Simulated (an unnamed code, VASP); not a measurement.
One calculation of SrO, two programs

The input INCAR:

```
PREC     = Accurate       # precision mode
ENCUT    = 520            # plane-wave cutoff, eV
EDIFF    = 1E-6           # SCF threshold, eV
ISMEAR   = 0              # smearing method
SIGMA    = 0.05           # smearing width, eV
LREAL    = F              # projectors in reciprocal space
LASPH    = T              # aspherical terms in the spheres
NELM     = 100            # most SCF steps
ALGO     = Normal         # electronic algorithm
ISIF     = 2              # what is computed and relaxed
LWAVE    = F              # write WAVECAR
LCHARG   = T              # write CHGCAR
GGA      = PE             # functional
LELF     = T              # ELF
LVHAR    = T            
NBANDS   = 24             # bands
```

The input KPOINTS:

```
Automatic mesh
0
Gamma
  8 8 10
```

Contents of POSCAR:

```
SrO
1.0
    4.4863742577      0.0000000000      0.0000000000
    0.0000000000      4.4415105151      0.0000000000
    0.0000000000      0.0000000000      3.5966252849
Sr O
2 2
Direct
    0.5000000000      0.0000000000      0.2703680608
    0.0000000000      0.5000000000      0.7296319392
    0.0000000000      0.0000000000      0.0000000000
    0.5000000000      0.5000000000      0.0000000000
```

Input for the unnamed code:

```yaml
crystal:
  lattice:
    - [4.4863742577, 0.0, 0.0]
    - [0.0, 4.4415105151, 0.0]
    - [0.0, 0.0, 3.5966252849]
  atoms:
    - { symbol: Sr, position: [0.5, 0.0, 0.2703680608] }
    - { symbol: Sr, position: [0.0, 0.5, 0.7296319392] }
    - { symbol: O, position: [0.0, 0.0, 0.0] }
    - { symbol: O, position: [0.5, 0.5, 0.0] }
basis:
  ecutwfc: 420
  ecutrho_ratio: 4
kpoints:
  mp_grid: { grid: [8, 8, 10] }
hamiltonian:
  xc: pbe
scf:
  occupations: { method: gaussian, width: 0.05 }
output:
  forces: true
  stress: true
  eigenvalues: true
```

Change from the starting cell: strain e2 = -0.01, atoms carried along.

Alike in both runs: task single point; functional PBE; k mesh 8 × 8 × 10; occupations gaussian, width 0.05 eV; no spin polarisation.

```csv
,VASP,unnamed code
version,VASP 6.6.1,unnamed code
potentials or method,"VASP PAW PBE potentials, release 64 (Sr_sv, O)","scalar-relativistic, plane waves, PAW"
plane-wave cutoff (eV),520,420
valence electrons in the cell,32,32
```

The unnamed code gave:

- gap on the k mesh at the Fermi level (eV): 2.58
- least direct gap on the mesh (eV): 2.65
- pressure (GPa): 0.9
- traceless stress, the component that is largest in VASP (GPa): 0.76
- rms of the force components (eV/Å): 0.038

Q: Which values does VASP return?

A: gap on the k mesh at the Fermi level (eV): 2.57; least direct gap on the mesh (eV): 2.64; pressure (GPa): 1.6; traceless stress, the component that is largest in VASP (GPa): 0.91; rms of the force components (eV/Å): 0.062.

Atom by atom the forces differ by 0.030 eV/Å (rms over components).

Time and hardware:

|  | unnamed code | VASP |
| --- | --- | --- |
| wall time | 6 s | not given |
| run on | 2 threads | 1 core |
| processor | Arm Neoverse V1 | virtual AMD Turin |
| launch command | `dft run input.yaml --threads 2 --pin off --max-ram 2662MiB --backend cpu --events-out ev --progress --plain --runs-dir out` | `mpirun -np 1 vasp_std > vasp.out` |

Each run was timed once on a host shared with other jobs, which can slow it. A run may also have computed things that aren't shown. The unnamed code was a development build.
